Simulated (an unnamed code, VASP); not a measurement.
# Nb8N in VASP and in the unnamed code

The input INCAR:

```
SYSTEM = Nb8N
ALGO     = Normal         ! electronic algorithm
EDIFF    = 1E-6           ! SCF threshold, eV
EDIFFG   = -0.04          ! ionic threshold
ENCUT    = 600            ! plane-wave cutoff, eV
GGA      = PE             ! functional
IBRION   = 2              ! ionic algorithm
ISIF     = 3              ! what is computed and relaxed
ISMEAR   = 0              ! smearing method
LASPH    = .True.         ! aspherical terms in the spheres
LCHARG   = .False.        ! write CHGCAR
LREAL    = .False.        ! projectors in reciprocal space
LWAVE    = .False.        ! write WAVECAR
NELM     = 60             ! most SCF steps
NSW      = 90             ! ionic steps
PREC     = Accurate       ! precision mode
SIGMA    = 0.1            ! smearing width, eV
```

Contents of KPOINTS:

```
k-points
0
Gamma
  3 3 6
  0 0 0
```

File POSCAR:

```
Nb8N
1.0
    7.7028506800      0.0000000000      0.0000000000
   -3.8514253400      6.6708643700      0.0000000000
    0.0000000000      0.0000000000      3.1556009200
Nb N
8 1
Direct
    0.6135000000      0.0000000000      0.5000000000
    0.3865000000      0.3865000000      0.5000000000
    0.0000000000      0.6135000000      0.5000000000
    0.3333333300      0.6666666700      0.0000000000
    0.6666666700      0.3333333300      0.0000000000
    0.2770000100      0.0000000000      0.0000000000
    0.7229999900      0.7229999900      0.0000000000
    0.0000000000      0.2770000100      0.0000000000
    0.0000000000      0.0000000000      0.5000000000
```

Input for the unnamed code:

```yaml
crystal:
  lattice:
    - [7.70285068, 0.0, 0.0]
    - [-3.85142534, 6.67086437, 0.0]
    - [0.0, 0.0, 3.15560092]
  atoms:
    - { symbol: Nb, position: [0.6135, 0.0, 0.5] }
    - { symbol: Nb, position: [0.3865, 0.3865, 0.5] }
    - { symbol: Nb, position: [0.0, 0.6135, 0.5] }
    - { symbol: Nb, position: [0.33333333, 0.66666667, 0.0] }
    - { symbol: Nb, position: [0.66666667, 0.33333333, 0.0] }
    - { symbol: Nb, position: [0.27700001, 0.0, 0.0] }
    - { symbol: Nb, position: [0.72299999, 0.72299999, 0.0] }
    - { symbol: Nb, position: [0.0, 0.27700001, 0.0] }
    - { symbol: "N", position: [0.0, 0.0, 0.5] }
basis:
  ecutwfc: 420
kpoints:
  mp_grid: { grid: [3, 3, 6] }
hamiltonian:
  xc: pbe
scf:
  occupations: { method: gaussian, width: 0.1 }
  lower_state_search: "off"
output:
  forces: true
  stress: true
  eigenvalues: true
relax:
  adjacent_minimum: "off"
  f_tol: 0.04
  max_steps: 70
  cell: { stress_tol: 0.4 }
```

Change from the starting cell: species swapped into the Lu8Te type (P-62m, No. 189).

Alike in both runs: task relaxation of cell and atoms; functional PBE; k mesh 3 × 3 × 6; occupations gaussian, width 0.1 eV; no spin polarisation.

```csv
,VASP,unnamed code
version,VASP 6.6.1,unnamed code
potentials or method,"VASP PAW PBE potentials, release 64 (Nb_sv, N)","scalar-relativistic, plane waves, PAW"
plane-wave cutoff (eV),600,420
valence electrons in the cell,109,109
```

```tsv
	VASP	unnamed code	unnamed code less VASP
gap on the k mesh at the Fermi level, each at its own relaxed structure (eV)	none	none	-
relaxed volume (Å³/atom)	16.80	16.83	+0.032
relaxed length of the cell vector where the two differ most in proportion (Å)	3.205	3.207	+0.0023
```

A gap of «none» marks a metal or a gap that the smearing closes.

Time and hardware:

|  | VASP | unnamed code |
| --- | --- | --- |
| wall time | not given | 123 s |
| run on | 1 core | 1 thread |
| processor | Intel Xeon Platinum 8375C (Ice Lake) | Intel Xeon at 2.5 GHz (Skylake/Cascade Lake) |
| launch command | `mpirun -np 1 vasp_std > vasp.out` | `dft run input.yaml --threads 1 --pin off --max-ram 2560MiB --backend cpu --events-out ev --progress --plain --runs-dir out` |

Each time is that of a single run on a host shared with other jobs, which can slow it. The unnamed code's time covers its whole relaxation, of 6 steps. The unnamed code was a development build. These times show the scale of the cost.
